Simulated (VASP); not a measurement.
# ZrO2 (Fm-3m) in VASP: single point with LDA

Aim: the single point of ZrO2 with LDA.

All numbers are computed with VASP 6.6.1; they aren't measurements. Logs are shortened: lines on timing, memory, paths and dates and some standing lists are left out, and cuts for length are marked.

### Step 1. The cell of the first run

The structure is cubic, space group Fm-3m (No. 225). Conventional cell: a = 5.026 Å, b = 5.026 Å, c = 5.026 Å, α = 90.00°, β = 90.00°, γ = 90.00°. Within 2.9 Å of Zr (site symmetry m-3m) lie 8 O at 2.18 Å. O (site symmetry -43m) has 4 Zr at 2.18 Å and 6 O at 2.51 Å within 2.9 Å.

### Step 2. Single point, LDA

INCAR

```
PREC     = Accurate       # precision mode
ENCUT    = 600            # plane-wave cutoff, eV
EDIFF    = 1E-6           # SCF threshold, eV
ISMEAR   = 0              # smearing method
SIGMA    = 0.02           # smearing width, eV
LREAL    = False          # projectors in reciprocal space
LASPH    = True           # aspherical terms in the spheres
NELM     = 120            # most SCF steps
ALGO     = Normal         # electronic algorithm
ISIF     = 2              # what is computed and relaxed
LWAVE    = False          # write WAVECAR
LCHARG   = False          # write CHGCAR
GGA      = CA             # functional
NBANDS   = 19             # bands
GGA_COMPAT= False
```

KPOINTS

```
regular mesh
0
Gamma
  8 8 8
```

POSCAR

```
ZrO2
1.0
    0.0000000000      2.5132362046      2.5132362046
    2.5132362046      0.0000000000      2.5132362046
    2.5132362046      2.5132362046      0.0000000000
Zr O
1 2
Direct
    0.0000000000      0.0000000000      0.0000000000
    0.2500000000      0.2500000000      0.2500000000
    0.7500000000      0.7500000000      0.7500000000
```

Potentials or basis: VASP PAW LDA potentials, release 64 (Zr_sv, O).

On the command line:

```bash
$ cat potpaw_LDA.64/Zr_sv/POTCAR potpaw_LDA.64/O/POTCAR > POTCAR
$ mpirun -np 1 vasp_std > vasp.out
```

OUTCAR:

```text
PREC = Accurate
   ENCUT = 600
   EDIFF = 1E-6
   ISMEAR = 0
   LREAL = False
   LASPH = True
   NELM = 120
   ISIF = 2
   GGA = CA

 ion  position               nearest neighbor table
   1  0.000  0.000  0.000-   3 2.18   3 2.18   3 2.18   2 2.18   3 2.18   2 2.18   2 2.18   2 2.18

   2  0.250  0.250  0.250-   1 2.18   1 2.18   1 2.18   1 2.18
   3  0.750  0.750  0.750-   1 2.18   1 2.18   1 2.18   1 2.18

  LATTYP: Found a face centered cubic cell.
 ALAT       =     5.0264724092

  Lattice vectors:

 A1 = (   0.0000000000,   2.5132362046,   2.5132362046)
 A2 = (   2.5132362046,   0.0000000000,   2.5132362046)
 A3 = (   2.5132362046,   2.5132362046,   0.0000000000)

Analysis of symmetry for initial positions (statically):
=====================================================================
 Subroutine PRICEL returns:
 Original cell was already a primitive cell.

 Routine SETGRP: Setting up the symmetry group for a
 face centered cubic supercell.

 Subroutine GETGRP returns: Found 48 space group operations
 (whereof 48 operations were pure point group operations)
 out of a pool of 48 trial point group operations.

The static configuration has the point symmetry O_h .

Analysis of symmetry for dynamics (positions and initial velocities):
=====================================================================
 Subroutine PRICEL returns:
 Original cell was already a primitive cell.

 Routine SETGRP: Setting up the symmetry group for a
 face centered cubic supercell.

 Subroutine GETGRP returns: Found 48 space group operations
 (whereof 48 operations were pure point group operations)
 out of a pool of 48 trial point group operations.

The dynamic configuration has the point symmetry O_h .

 Subroutine INISYM returns: Found 48 space group operations
 (whereof 48 operations are pure point group operations),
 and found     1 'primitive' translations

----------------------------------------------------------------------------------------

                                     Primitive cell

  volume of cell :      31.7490

  direct lattice vectors                    reciprocal lattice vectors
     0.000000000  2.513236205  2.513236205    -0.198946680  0.198946680  0.198946680
     2.513236205  0.000000000  2.513236205     0.198946680 -0.198946680  0.198946680
     2.513236205  2.513236205  0.000000000     0.198946680  0.198946680 -0.198946680

  length of vectors
     3.554252726  3.554252726  3.554252726     0.344585758  0.344585758  0.344585758

  position of ions in fractional coordinates (direct lattice)
     0.000000000  0.000000000  0.000000000
     0.250000000  0.250000000  0.250000000
     0.750000000  0.750000000  0.750000000

  ion indices of the primitive-cell ions
   primitive index   ion index
                 1           1
                 2           2
                 3           3

----------------------------------------------------------------------------------------

 KPOINTS: regular mesh

Automatic generation of k-mesh.
 Grid dimensions read from file:
 generate k-points for:    8    8    8

 Generating k-lattice:

  Cartesian coordinates                     Fractional coordinates (reciprocal lattice)
    -0.024868335  0.024868335  0.024868335     0.125000000  0.000000000  0.000000000
     0.024868335 -0.024868335  0.024868335     0.000000000  0.125000000  0.000000000
     0.024868335  0.024868335 -0.024868335     0.000000000  0.000000000  0.125000000

  Length of vectors
     0.043073220  0.043073220  0.043073220

  Shift w.r.t. Gamma in fractional coordinates (k-lattice)
     0.000000000  0.000000000  0.000000000

 Subroutine IBZKPT returns following result:
 ===========================================

 Found     29 irreducible k-points:

 Following reciprocal coordinates:
            Coordinates               Weight
  0.000000  0.000000  0.000000      1.000000
  0.125000  0.000000  0.000000      8.000000
  0.250000  0.000000  0.000000      8.000000
  0.375000  0.000000  0.000000      8.000000
  0.500000  0.000000  0.000000      4.000000
  0.125000  0.125000  0.000000      6.000000
[... 16 lines left out ...]
  0.500000  0.250000  0.125000     48.000000
 -0.375000  0.250000  0.125000     24.000000
 [... further k-points ...]
   k-points           NKPTS =     29   k-points in BZ     NKDIM =     29   number of bands    NBANDS=     19
   number of dos      NEDOS =    301   number of ions     NIONS =      3
   total plane-waves  NPLWV =  21952
   dimension x,y,z NGX =    28 NGY =   28 NGZ =   28
   dimension x,y,z NGXF=    56 NGYF=   56 NGZF=   56
   ions per type =               1   2
   NGX,Y,Z   is equivalent  to a cutoff of  13.10, 13.10, 13.10 a.u.
   NGXF,Y,Z  is equivalent  to a cutoff of  26.19, 26.19, 26.19 a.u.
 SYSTEM =  unknown system
   PREC   = accura    normal or accurate (medium, high low for compatibility)
   ISTART =      0    job   : 0-new  1-cont  2-samecut
   ICHARG =      2    charge: 1-file 2-atom 10-const
   ISPIN  =      1    spin polarized calculation?
   LNONCOLLINEAR =      F non collinear calculations
   LSORBIT =      F    spin-orbit coupling
   LASPH  =      T    aspherical Exc in radial PAW
   ENCUT  =  600.0 eV  44.10 Ry    6.64 a.u.   7.10  7.10  7.10*2*pi/ulx,y,z
   NELM   =    120;   NELMIN=  2; NELMDL= -5     # of ELM steps
   EDIFF  = 0.1E-05   stopping-criterion for ELM
   LREAL  =      F    real-space projection
   EDIFFG = 0.1E-04   stopping-criterion for IOM
   NSW    =      0    number of steps for IOM
   IBRION =     -1    ionic relax: 0-MD 1-quasi-New 2-CG
   NFREE  =      0    steps in history (QN), initial steepest desc. (CG)
   ISIF   =      2    stress and relaxation
   ISYM   =      2    0-nonsym 1-usesym 2-fastsym
   POTIM  = 0.5000    time-step for ionic-motion
   TEBEG  =    0.0;   TEEND  =   0.0 temperature during run
   PSTRESS=    0.0 pullay stress
   NELECT =      24.0000    total number of electrons
   NUPDOWN=      -1.0000    fix difference up-down
   EMIN   =  10.00;   EMAX   =-10.00  energy-range for DOS
   EFERMI =   0.00;   METHOD = LEGACY
   ISMEAR =     0;   SIGMA  =   0.02  broadening in eV -4-tet -1-fermi 0-gaus
   EFERMI_NEDOS =   21; number of points for ismear=-14 and -15
   IALGO  =     38    algorithm
   IMIX   =      4    mixing-type and parameters
     AMIX     =   0.40;   BMIX     =  1.00
     AMIX_MAG =   1.60;   BMIX_MAG =  1.00
  volume/ion in A,a.u.               =      10.58        71.42
  Fermi-wavevector in a.u.,A,eV,Ry     =   1.491312  2.818172 30.259526  2.224012
  Thomas-Fermi vector in A             =   2.603983
   LORBIT       =      0    0 simple, 1 ext, 2 COOP (PROOUT), +10 PAW based schemes
   GGA     = CA    functional components
   LHFCALC =     F    Hartree Fock is set to
   AEXX    =    0.0000 exact exchange contribution
   IVDW    =     0    specifies the selected vdW correction
   LEPSILON=     F    determine dielectric tensor
   LRPA    =     F    only Hartree local field effects (RPA)
 non-spin polarized calculation
 Gauss-broadening in eV      SIGMA  =   0.02
  energy-cutoff  :      600.00
  volume of cell :       31.75
 maximum number of plane-waves:      1068
   NGX = 15   NGY = 15   NGZ = 15

 number of electron      23.9999996 magnetization

 Free energy of the ion-electron system (eV)
  ---------------------------------------------------
  ext. energy  EPLUGINS =         0.00000000
  ---------------------------------------------------
  free energy    TOTEN  =       -31.37224165 eV

  energy without entropy =      -31.37224165  energy(sigma->0) =      -31.37224165

 E-fermi :   7.6305     XC(G=0): -12.4753

 val. band max:        7.3772050998   @ k =   0.5000   0.5000   0.0000
 cond. band min:      10.7074230522   @ k =   0.0000   0.0000   0.0000
 fundamental gap:      3.3302179523
 Fermi energy:         7.6304629047

 k-point     1 :       0.0000    0.0000    0.0000
  band No.  band energies     occupation
      1     -40.1865      2.00000
      2     -18.1775      2.00000
      3     -18.1775      2.00000
      4     -18.1775      2.00000
      5     -10.7304      2.00000
      6      -7.9181      2.00000
[... 11 lines left out ...]
     18      17.2320      0.00000
     19      21.7533      0.00000

 k-point     2 :       0.1250    0.0000    0.0000
  band No.  band energies     occupation
      1     -40.1777      2.00000
      2     -18.3154      2.00000
      3     -18.1901      2.00000
      4     -18.1901      2.00000
      5     -10.4811      2.00000
      6      -8.0988      2.00000
[... 11 lines left out ...]
     18      16.9791      0.00000
     19      21.4862      0.00000

 k-point     3 :       0.2500    0.0000    0.0000
  band No.  band energies     occupation
      1     -40.1566      2.00000
      2     -18.6219      2.00000
      3     -18.2205      2.00000
      4     -18.2205      2.00000
      5      -9.9600      2.00000
      6      -8.4031      2.00000
[... 11 lines left out ...]
     18      16.7094      0.00000
     19      20.8846      0.00000

 k-point     4 :       0.3750    0.0000    0.0000
  band No.  band energies     occupation
      1     -40.1354      2.00000
      2     -18.8988      2.00000
      3     -18.2505      2.00000
      4     -18.2505      2.00000
      5      -9.7036      2.00000
      6      -8.3750      2.00000
[... 11 lines left out ...]
     18      16.7802      0.00000
     19      21.1102      0.00000

 k-point     5 :       0.5000    0.0000    0.0000
  band No.  band energies     occupation
      1     -40.1265      2.00000
      2     -19.0065      2.00000
      3     -18.2628      2.00000
      4     -18.2628      2.00000
      5      -9.7096      2.00000
      6      -8.2311      2.00000
[... 11 lines left out ...]
     18      16.2471      0.00000
     19      21.7277      0.00000

 k-point     6 :       0.1250    0.1250    0.0000
  band No.  band energies     occupation
      1     -40.1748      2.00000
      2     -18.3310      2.00000
      3     -18.2093      2.00000
      4     -18.2093      2.00000
      5     -10.3905      2.00000
      6      -8.1649      2.00000
[... 11 lines left out ...]
     18      16.9227      0.00000
     19      21.5738      0.00000

 k-point     7 :       0.2500    0.1250    0.0000
  band No.  band energies     occupation
      1     -40.1579      2.00000
      2     -18.5578      2.00000
      3     -18.2452      2.00000
      4     -18.2441      2.00000
      5      -9.9262      2.00000
      6      -8.4534      2.00000
[... 11 lines left out ...]
     18      16.7318      0.00000
     19      21.4175      0.00000

 k-point     8 :       0.3750    0.1250    0.0000
  band No.  band energies     occupation
      1     -40.1367      2.00000
      2     -18.8160      2.00000
      3     -18.3025      2.00000
      4     -18.2741      2.00000
      5      -9.5421      2.00000
      6      -8.5529      2.00000
[... 256 lines left out ...]
 k-point    20 :      -0.3750    0.3750    0.0000
  band No.  band energies     occupation
      1     -40.1084      2.00000
      2     -18.8935      2.00000
      3     -18.6103      2.00000
      4     -18.3496      2.00000
      5      -9.0689      2.00000
      6      -8.5264      2.00000
[... 11 lines left out ...]
     18      19.5698      0.00000
     19      22.4178      0.00000

 k-point    21 :       0.5000    0.5000    0.0000
  band No.  band energies     occupation
      1     -40.1068      2.00000
      2     -19.0681      2.00000
      3     -18.3911      2.00000
      4     -18.3911      2.00000
      5      -9.2932      2.00000
      6      -8.3020      2.00000
[... 11 lines left out ...]
     18      21.1073      0.00000
     19      21.1817      0.00000

 k-point    22 :       0.3750    0.2500    0.1250
  band No.  band energies     occupation
      1     -40.1408      2.00000
      2     -18.7159      2.00000
      3     -18.3564      2.00000
      4     -18.2605      2.00000
      5      -9.4631      2.00000
      6      -8.6939      2.00000
[... 11 lines left out ...]
     18      17.3144      0.00000
     19      21.7697      0.00000

 k-point    23 :       0.5000    0.2500    0.1250
  band No.  band energies     occupation
      1     -40.1237      2.00000
      2     -18.8464      2.00000
      3     -18.4680      2.00000
      4     -18.2950      2.00000
      5      -9.2093      2.00000
      6      -8.6713      2.00000
[... 11 lines left out ...]
     18      18.0072      0.00000
     19      22.0006      0.00000

 k-point    24 :      -0.3750    0.2500    0.1250
  band No.  band energies     occupation
      1     -40.1166      2.00000
      2     -18.8952      2.00000
      3     -18.5144      2.00000
      4     -18.3119      2.00000
      5      -9.2407      2.00000
      6      -8.5092      2.00000
[... 11 lines left out ...]
     18      18.0253      0.00000
     19      22.2988      0.00000

 [... further k-points ...]
[... 5 lines left out ...]
  --------------------------------------------------------------------------------------
  -------------------------------------------------------------------------------------
  Total        0.1092791      0.1092791      0.1092791      0.0000000      0.0000000     -0.0000000
  in kB        5.5146465      5.5146465      5.5146465      0.0000000      0.0000000     -0.0000000
  external PRESSURE =       5.5146465 kB  Pullay stress =       0.0000000 kB

 VOLUME and BASIS-vectors are now :
 -----------------------------------------------------------------------------
  energy-cutoff  :      600.00
  volume of cell :       31.75
      direct lattice vectors                 reciprocal lattice vectors
     0.000000000  2.513236205  2.513236205    -0.198946680  0.198946680  0.198946680
     2.513236205  0.000000000  2.513236205     0.198946680 -0.198946680  0.198946680
     2.513236205  2.513236205  0.000000000     0.198946680  0.198946680 -0.198946680

 POSITION                                       TOTAL-FORCE (eV/Angst)
 -----------------------------------------------------------------------------------
      0.00000      0.00000      0.00000         0.000000      0.000000      0.000000
      1.25662      1.25662      1.25662         0.000000      0.000000      0.000000
      3.76985      3.76985      3.76985        -0.000000     -0.000000     -0.000000
 -----------------------------------------------------------------------------------
    total drift:                                0.000000      0.000000      0.000000

  FREE ENERGIE OF THE ION-ELECTRON SYSTEM (eV)
  ---------------------------------------------------
  free  energy   TOTEN  =       -31.3722416469 eV

  energy  without entropy=      -31.3722416469  energy(sigma->0) =      -31.37224165
```

It took 9.8 s on 1 thread of Intel Xeon 6975P-C (Granite Rapids), shared host; peak memory 0.14 GiB.

What came out:

- Free energy: -31.3722 eV
- Pressure: 0.6 GPa
- Band gap on the k mesh: 3.33 eV (least direct gap 3.79 eV)

A k mesh can miss the band edges.
